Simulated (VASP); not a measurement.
Mg2ZnO3:

```
Mg Zn O
1.0
     3.03300    0.00000    0.00000
    -1.51650    2.62665    0.00000
     0.00000    0.00000    7.40332
Mg Zn O
2 1 3
Direct
  0.33333 0.66667 0.66580
  0.66667 0.33333 0.33420
  0.00000 0.00000 0.00000
  0.33333 0.66667 0.17262
  0.66667 0.33333 0.82738
  0.00000 0.00000 0.50000
```

* Program: VASP 6.6.1
* Task: relaxation of cell and atoms
* Functional: PBEsol
* Potentials or basis: VASP PAW PBE potentials, release 64 (Mg, Zn, O)
* Cutoff: 600 eV
* k mesh: 12 × 12 × 4
* Occupations: gaussian, width 0.02 eV
* Spin: no spin polarisation

At the start: pressure -6.0 GPa; volume 9.83 Å³/atom.

Q: How do energy, volume and symmetry change on relaxing?

A: Over 10 steps the energy falls by 7.3 meV/atom and the volume is 9.46 Å³/atom (-3.8 %); space group P-3m1 (No. 164, to 0.1 Å) before and after.

Step by step:
```tsv
step	energy change (eV)	largest force (eV/Å)	pressure (GPa)	volume (Å³)
1	0.0000	0.1018	-6.04	58.98
2	-0.0365	0.0288	2.71	55.87
3	-0.0439	0.0177	0.00	56.74
4	-0.0439	0.0180	0.10	56.70
5	-0.0440	0.0104	0.01	56.75
6	-0.0440	0.0085	-0.08	56.76
7	-0.0440	0.0108	-0.02	56.76
8	-0.0440	0.0104	-0.02	56.76
9	-0.0440	0.0083	-0.03	56.76
10	-0.0440	0.0046	-0.04	56.75
```

Final structure:
```cif
data_structure
_symmetry_space_group_name_H-M 'P 1'
_symmetry_Int_Tables_number 1
_cell_length_a 2.9951
_cell_length_b 2.9951
_cell_length_c 7.3047
_cell_angle_alpha 90.000
_cell_angle_beta 90.000
_cell_angle_gamma 120.000
_cell_volume 56.75
loop_
_atom_site_label
_atom_site_type_symbol
_atom_site_fract_x
_atom_site_fract_y
_atom_site_fract_z
_atom_site_occupancy
Mg1 Mg 0.33333 0.66667 0.66601 1
Mg2 Mg 0.66667 0.33333 0.33399 1
Zn1 Zn 0.00000 0.00000 0.00000 1
O1 O 0.33333 0.66667 0.17200 1
O2 O 0.66667 0.33333 0.82800 1
O3 O 0.00000 0.00000 0.50000 1
```

Caveat: the PAW data sets were made with another functional, which shifts forces and pressure a little.

Run time: the PBEsol cell relaxation behind this (6 atoms in its input) took 2.6 min (wall time) on one MPI rank of Intel Xeon 6975P-C (Granite Rapids). Launch command: `mpirun -np 1 vasp_std > vasp.out`. The host was shared with other jobs.
